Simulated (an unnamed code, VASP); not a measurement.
C: VASP beside the unnamed code

The input INCAR:

```
ALGO = Normal
EDIFF = 1E-6
ENCUT = 520
ISIF = 2
ISMEAR = 0
LASPH = T
LCHARG = F
LREAL = F
LWAVE = F
NBANDS = 11
NELM = 60
PREC = Accurate
SIGMA = 0.02
```

KPOINTS

```
k-points
0
Gamma
  12 12 12
```

The input POSCAR:

```
C
1.0
    0.0000000000      1.7769046136      1.7769046136
    1.7769046136      0.0000000000      1.7769046136
    1.7769046136      1.7769046136      0.0000000000
C
2
Direct
    0.0000000000      0.0000000000      0.0000000000
    0.2500000000      0.2500000000      0.2500000000
```

Input for the unnamed code:

```yaml
crystal:
  lattice:
    - [0.0, 1.7769046136, 1.7769046136]
    - [1.7769046136, 0.0, 1.7769046136]
    - [1.7769046136, 1.7769046136, 0.0]
  atoms:
    - { symbol: C, position: [0.0, 0.0, 0.0] }
    - { symbol: C, position: [0.25, 0.25, 0.25] }
basis:
  ecutwfc: 420
kpoints:
  mp_grid: { grid: [12, 12, 12] }
  band_path:
    path:
      - [0.0, 0.0, 0.0]
      - [0.5, 0.0, 0.5]
      - [0.625, 0.25, 0.625]
      - [0.375, 0.375, 0.75]
      - [0.5, 0.5, 0.5]
      - [0.5, 0.25, 0.75]
      - [0.0, 0.367187, 0.367188]
    npoints: 1
hamiltonian:
  xc: lda
scf:
  occupations: { method: gaussian, width: 0.02 }
  n_extra_bands: 4
output:
  forces: true
  stress: true
  eigenvalues: true
  write_density: true
  write_potential: true
  elf: true
  volumetric_format: npy
```

Alike in both runs: task single point; functional LDA; k mesh 12 × 12 × 12; occupations gaussian, width 0.02 eV; no spin polarisation.

```csv
,VASP,unnamed code
version,VASP 6.6.1,unnamed code
potentials or method,"VASP PAW LDA potentials, release 64 (C)","scalar-relativistic, plane waves, PAW"
plane-wave cutoff (eV),520,420
valence electrons in the cell,8,8
```

The unnamed code gave:

```
gap on the k mesh at the Fermi level (eV) : 4.15
least direct gap on the mesh (eV)         : 5.57
pressure (GPa)                            : -8.4
```

Task: Estimate VASP's values.

Result: gap on the k mesh at the Fermi level (eV): 4.15; least direct gap on the mesh (eV): 5.57; pressure (GPa): -6.9.

LDA's correlation is that of Perdew and Zunger in VASP and of Perdew and Wang (1992) in the unnamed code.

Cost of the runs:

|  | VASP | unnamed code |
| --- | --- | --- |
| wall time | not given | 0.65 s |
| run on | 1 core | 1 thread |
| processor | Intel Xeon Platinum 8375C (Ice Lake) | Arm Neoverse V2 |
| launch command | `mpirun -np 1 vasp_std > vasp.out` | `dft run input.yaml --threads 1 --pin off --max-ram 2560MiB --backend cpu --events-out ev --progress --plain --runs-dir out` |

Each run was timed once on a shared host, so it is rough. A run may also have computed things that aren't shown. The unnamed code was a development build.
